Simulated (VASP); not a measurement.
Pd, 9 atoms in the cell. The cell holds a slab with vacuum, 9 atoms: a = 4.917 Å, b = 4.917 Å, c = 21.325 Å, α = 90.00°, β = 90.00°, γ = 120.00°. 

```yaml
Program: VASP 6.6.1
Task: single point
Functional: PBEsol
Dispersion: D3(BJ)
Potentials_or_basis: VASP PAW PBE potentials, release 64 (Pd)
Cutoff: 400 eV
k_mesh: 9 × 9 × 1
Occupations: methfessel-paxton, width 0.1 eV
Spin: no spin polarisation
Dipole_correction: yes
Further_INCAR_settings: ALGO = Normal; EDIFF = 1e-06; NBANDS = 55; NELMDL = -8
```

Potentials or basis: VASP PAW PBE potentials, release 64 (Pd).

Command:

```console
$ cat potpaw_PBE.64/Pd/POTCAR > POTCAR
$ mpirun -np 1 vasp_std > vasp.out
```

Hardware: 1 thread of Intel Xeon 8481C, with other jobs on the host.

Estimate the wall time of this run.

Run time: 8.3 min on 1 thread of Intel Xeon 8481C (shared host), peak memory 0.45 GiB. Counts: scf iterations 32, k points 12.
